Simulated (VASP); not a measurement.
# H23NO10 in VASP: single point with r2SCAN+D3(BJ)

Aim: the single point of H23NO10 with r2SCAN+D3(BJ).

Program: VASP 6.6.1. These are calculated values, not measurements. Logs are shortened: lines on timing, memory, paths and dates and some standing lists are left out, and cuts for length are marked.

## (1) The cell of the first run

The cell holds a disordered packing, 34 atoms: a = 6.732 Å, b = 6.732 Å, c = 6.732 Å, α = 90.00°, β = 90.00°, γ = 90.00°.

## (2) Single point, r2SCAN+D3(BJ)

POSCAR

```
H23NO10
1.0
    6.7320510000      0.0000000000      0.0000000000
    0.0000000000      6.7320510000      0.0000000000
    0.0000000000      0.0000000000      6.7320510000
O H N
10 23 1
Direct
    0.1144227814      0.1283115651      0.4104246982
    0.2308211866      0.1124174490      0.8336241065
    0.3728284293      0.4346966474      0.5464159437
    0.5055368713      0.0086006479      0.5672714006
    0.6736134352      0.3549438351      0.7897741713
    0.0005793182      0.5673753808      0.1444582045
    0.6597246515      0.6761238143      0.3991948368
    0.6557882583      0.2716705503      0.2413528953
    1.0618160795      0.6984052854      0.5849925974
    0.3759775438      0.9747103817      0.1738548921
    0.0008764045      0.1858274692      0.3412927205
    0.2176602643      0.0920076215      0.3059097443
    0.3029537358      0.0685526595      0.7165572572
    0.2352774808      0.2577520580      0.8362384658
    0.2709426889      0.5368349111      0.5626517090
    0.3079893483      0.3174812550      0.4875780056
    0.5827050330     -0.0996575932      0.5119093720
    0.5916473301      0.0930919864      0.6409487985
    0.5473072025      0.4118952753      0.7584018600
    0.6794957436      0.3301222763      0.9265972584
   -0.0505789395      0.6941718059      0.0940426625
   -0.0366010299      0.4715056377      0.0421416891
    0.5425686763      0.5840864842      0.4197532075
    0.6989103321      0.6574816501      0.2644067907
    0.7451221032      0.3452439680      0.3275079170
    0.5753224389      0.1860354296      0.3189072691
    1.0488185547      0.8177448448      0.5043782348
    0.9447343759      0.6321401903      0.5262586395
    0.3489278379      0.9669415755      0.0267377654
    0.3979619287      0.8328219736      0.2106341737
    0.9338016007      0.9996507751      0.9016123021
    0.7752317979      0.8243698689      0.8352877897
    0.7313967170      0.9516267776      1.0580579381
    0.8368326384      0.8969331932      0.9495174650
```

INCAR.step1

```
  PREC = Accurate
  ENCUT = 580
  ISMEAR = -1
  SIGMA = 0.05
  LREAL = Auto
  LASPH = T
  NELM = 120
  NBANDS = 67
  GGA = PE
  ALGO = Normal
  EDIFF = 1E-5
  LWAVE = T
  LCHARG = F
  GGA_COMPAT = F
```

INCAR.step2

```
  PREC = Accurate
  ENCUT = 580
  EDIFF = 1E-6
  ISMEAR = -1
  SIGMA = 0.05
  LREAL = Auto
  LASPH = T
  NELM = 120
  ALGO = Normal
  ISIF = 2
  LWAVE = F
  LCHARG = T
  METAGGA = R2SCAN
  LMIXTAU = T
  IVDW = 12
  VDW_S6 = 1.0
  VDW_S8 = 0.78981345
  VDW_A1 = 0.49484001
  VDW_A2 = 5.73083694
  LELF = T
  LVHAR = T
  NBANDS = 67
  ISTART = 1
  GGA_COMPAT = F
```

KPOINTS

```
Automatic mesh
0
Gamma
  1 1 1
```

Potentials or basis: VASP PAW PBE potentials, release 64 (O, H, N).

Run with:

```
$ cat potpaw_PBE.64/O/POTCAR potpaw_PBE.64/H/POTCAR potpaw_PBE.64/N/POTCAR > POTCAR
$ cp INCAR.step1 INCAR
$ mpirun -np 1 vasp_gam > vasp.out
$ cp INCAR.step2 INCAR
$ mpirun -np 1 vasp_gam > vasp.out
```

OUTCAR:

```text
PREC = Accurate
   ENCUT = 580
   EDIFF = 1E-6
   ISMEAR = -1
   LREAL = Auto
   LASPH = T
   NELM = 120
   ISIF = 2
   METAGGA = R2SCAN
   IVDW = 12
   ISTART = 1
 IVDW          = 12

 ion  position               nearest neighbor table
   1  0.114  0.128  0.410-  11 0.98  12 1.02
   2  0.231  0.112  0.834-  13 0.97  14 0.98
   3  0.373  0.435  0.546-  15 0.98  16 0.98
   4  0.506  0.009  0.567-  18 0.95  17 0.97
   5  0.674  0.355  0.790-  20 0.94  19 0.96
   6  0.001  0.567  0.144-  22 0.98  21 0.98
   7  0.660  0.676  0.399-  24 0.95  23 1.01
   8  0.656  0.272  0.241-  26 0.95  25 0.97
   9  0.062  0.698  0.585-  27 0.97  28 0.99
  10  0.376  0.975  0.174-  30 1.00  29 1.01
  11  0.001  0.186  0.341-   1 0.98
  12  0.218  0.092  0.306-   1 1.02
  13  0.303  0.069  0.717-   2 0.97
  14  0.235  0.258  0.836-   2 0.98
  15  0.271  0.537  0.563-   3 0.98
  16  0.308  0.317  0.488-   3 0.98
[... 15 lines left out ...]
  32  0.775  0.824  0.835-  34 1.00
  33  0.731  0.952  0.058-  34 1.08
  34  0.837  0.897  0.950-  32 1.00  31 1.00  33 1.08

  LATTYP: Found a simple cubic cell.
 ALAT       =     6.7320510000

  Lattice vectors:

 A1 = (   6.7320510000,   0.0000000000,   0.0000000000)
 A2 = (   0.0000000000,   6.7320510000,   0.0000000000)
 A3 = (   0.0000000000,   0.0000000000,   6.7320510000)

Analysis of symmetry for initial positions (statically):
=====================================================================
 Subroutine PRICEL returns:
 Original cell was already a primitive cell.

 Routine SETGRP: Setting up the symmetry group for a
 simple cubic supercell.

 Subroutine GETGRP returns: Found  1 space group operations
 (whereof  1 operations were pure point group operations)
 out of a pool of 48 trial point group operations.

The static configuration has the point symmetry C_1 .

Analysis of symmetry for dynamics (positions and initial velocities):
=====================================================================
 Subroutine PRICEL returns:
 Original cell was already a primitive cell.
[... 144 lines left out ...]
   LSORBIT =      F    spin-orbit coupling
   LASPH  =      T    aspherical Exc in radial PAW
   ENCUT  =  580.0 eV  42.63 Ry    6.53 a.u.  13.22 13.22 13.22*2*pi/ulx,y,z
   NELM   =    120;   NELMIN=  2; NELMDL=  0     # of ELM steps
   EDIFF  = 0.1E-05   stopping-criterion for ELM
   LREAL  =      T    real-space projection
   EDIFFG = 0.1E-04   stopping-criterion for IOM
   NSW    =      0    number of steps for IOM
   IBRION =     -1    ionic relax: 0-MD 1-quasi-New 2-CG
   NFREE  =      0    steps in history (QN), initial steepest desc. (CG)
   ISIF   =      2    stress and relaxation
   ISYM   =      2    0-nonsym 1-usesym 2-fastsym
   POTIM  = 0.5000    time-step for ionic-motion
   TEBEG  =    0.0;   TEEND  =   0.0 temperature during run
   PSTRESS=    0.0 pullay stress
   NELECT =      88.0000    total number of electrons
   NUPDOWN=      -1.0000    fix difference up-down
   EMIN   =  10.00;   EMAX   =-10.00  energy-range for DOS
   EFERMI =   0.00;   METHOD = LEGACY
   ISMEAR =    -1;   SIGMA  =   0.05  broadening in eV -4-tet -1-fermi 0-gaus
   EFERMI_NEDOS =   21; number of points for ismear=-14 and -15
   IALGO  =     38    algorithm
   IMIX   =      4    mixing-type and parameters
     AMIX     =   0.40;   BMIX     =  1.00
     AMIX_MAG =   1.60;   BMIX_MAG =  1.00
  volume/ion in A,a.u.               =       8.97        60.56
  Fermi-wavevector in a.u.,A,eV,Ry     =   1.081654  2.044030 15.918479  1.169975
  Thomas-Fermi vector in A             =   2.217676
   LORBIT       =      0    0 simple, 1 ext, 2 COOP (PROOUT), +10 PAW based schemes
   METAGGA = R2SCAN    functional components
   LHFCALC =     F    Hartree Fock is set to
   AEXX    =    0.0000 exact exchange contribution
   IVDW    =    12    specifies the selected vdW correction
   LEPSILON=     F    determine dielectric tensor
   LRPA    =     F    only Hartree local field effects (RPA)
 non-spin polarized calculation
  energy-cutoff  :      580.00
  volume of cell :      305.10
 maximum number of plane-waves:      4886
 NGX is ok and might be reduce to    54

 number of electron      87.9999996 magnetization

 Free energy of the ion-electron system (eV)
  ---------------------------------------------------
  ext. energy  EPLUGINS =         0.00000000
  ---------------------------------------------------
  free energy    TOTEN  =      -177.86064022 eV

  energy without entropy =     -177.86064022  energy(sigma->0) =     -177.86064022

 E-fermi :  -1.6450     XC(G=0):  -7.5817

 val. band max:       -2.9270581470   @ k =   0.0000   0.0000   0.0000
 cond. band min:       1.4035879663   @ k =   0.0000   0.0000   0.0000
 fundamental gap:      4.3306461133
 Fermi energy:        -1.6450161962

 k-point     1 :       0.0000    0.0000    0.0000
  band No.  band energies     occupation
      1     -23.9801      2.00000
      2     -23.5153      2.00000
      3     -23.3663      2.00000
      4     -23.3509      2.00000
      5     -23.3299      2.00000
      6     -23.1081      2.00000
[... 48 lines left out ...]
     55       7.0693      0.00000
     56       7.2384      0.00000
 [bands above 56 left out]

------------------------ aborting loop because EDIFF is reached ----------------------------------------

 Edisp (eV)   -0.63285

 E8    (eV) :    -0.0910

  FORCE on cell =-STRESS in cart. coord.  units (eV):
  Direction    XX          YY          ZZ          XY          YZ          ZX
  --------------------------------------------------------------------------------------
  -------------------------------------------------------------------------------------
  Total      -1.58092    -2.36701     0.85376    -0.14259    -1.48476     0.58678
  in kB      -8.30190   -12.42991     4.48334    -0.74877    -7.79697     3.08136
  external pressure =       -5.42 kB  Pullay stress =        0.00 kB

 VOLUME and BASIS-vectors are now :
 -----------------------------------------------------------------------------
  energy-cutoff  :      580.00
  volume of cell :      305.10
      direct lattice vectors                 reciprocal lattice vectors
     6.732051000  0.000000000  0.000000000     0.148543141  0.000000000  0.000000000
     0.000000000  6.732051000  0.000000000     0.000000000  0.148543141  0.000000000
     0.000000000  0.000000000  6.732051000     0.000000000  0.000000000  0.148543141

 POSITION                                       TOTAL-FORCE (eV/Angst)
 -----------------------------------------------------------------------------------
      0.77030      0.86380      2.76300         0.265635      0.141676     -0.768922
      1.55390      0.75680      5.61200        -0.313901      0.530778      0.624128
      2.50990      2.92640      3.67850         0.204354      0.072877     -0.049964
      3.40330      0.05790      3.81890        -0.557953     -0.008120     -0.425839
      4.53480      2.38950      5.31680         0.949047     -0.082624     -1.312605
      0.00390      3.81960      0.97250        -0.120021     -1.096074      0.093735
[... 26 lines left out ...]
      4.92380      6.40640      0.39085         1.456083     -0.417330     -2.174861
      5.63360      6.03820      6.39220        -1.317167      0.099563      2.755119
 -----------------------------------------------------------------------------------
    total drift:                                0.001330     -0.000886      0.000374

  FREE ENERGIE OF THE ION-ELECTRON SYSTEM (eV)
  ---------------------------------------------------
  free  energy   TOTEN  =      -178.4934925549 eV

  energy  without entropy=     -178.4934925549  energy(sigma->0) =     -178.49349255
```

It took 7.4 min on 1 thread of Intel Xeon 8481C, shared host; peak memory 0.44 GiB.

Results:

* Free energy: -178.4935 eV
* Pressure: -0.5 GPa
* Largest force: 3.055 eV/Å
* Band gap on the k mesh: 4.33 eV
* Dispersion energy per atom: -0.019 eV

Forces in eV/Å, atoms in the order of the input:
```
O    0.266  0.142 -0.769
O   -0.314  0.531  0.624
O    0.204  0.073 -0.050
O   -0.558 -0.008 -0.426
O    0.949 -0.083 -1.313
O   -0.120 -1.096  0.094
O   -1.247 -0.394  0.686
O    1.348  0.907 -0.986
O   -1.118 -0.087 -0.855
O    0.498 -2.170 -1.280
H    0.523 -0.235  0.076
H   -1.011 -0.223  0.548
H   -0.022  0.043 -0.309
H    0.135 -0.807 -0.216
H   -0.639  0.090 -0.135
H   -0.287  0.440  0.173
H    0.142 -0.407 -0.186
H    0.826  0.686  0.729
H   -0.608  0.188 -0.354
H   -0.215 -0.404  1.741
H    0.041  0.549 -0.736
H    0.186  0.507  0.268
H    0.841  0.275  0.218
H    0.483 -0.124 -0.675
H   -0.480 -0.127 -0.011
H   -0.571 -0.763  0.721
H    0.795  0.538  0.327
H    0.522 -0.264  0.640
H   -0.222  0.881  1.142
H   -0.322  1.395  0.067
H    0.206  0.338 -0.084
H   -0.368 -0.069 -0.250
H    1.456 -0.417 -2.175
N   -1.317  0.100  2.755
```

Stress tensor (GPa, compression positive):
```
-0.83 -0.07  0.31
-0.07 -1.24 -0.78
 0.31 -0.78  0.45
```

Caveat: the k points lie up to 0.93 Å⁻¹ apart; the atoms stand as in a frame of molecular dynamics; the PAW data sets were made with another functional, which shifts forces and pressure a little.
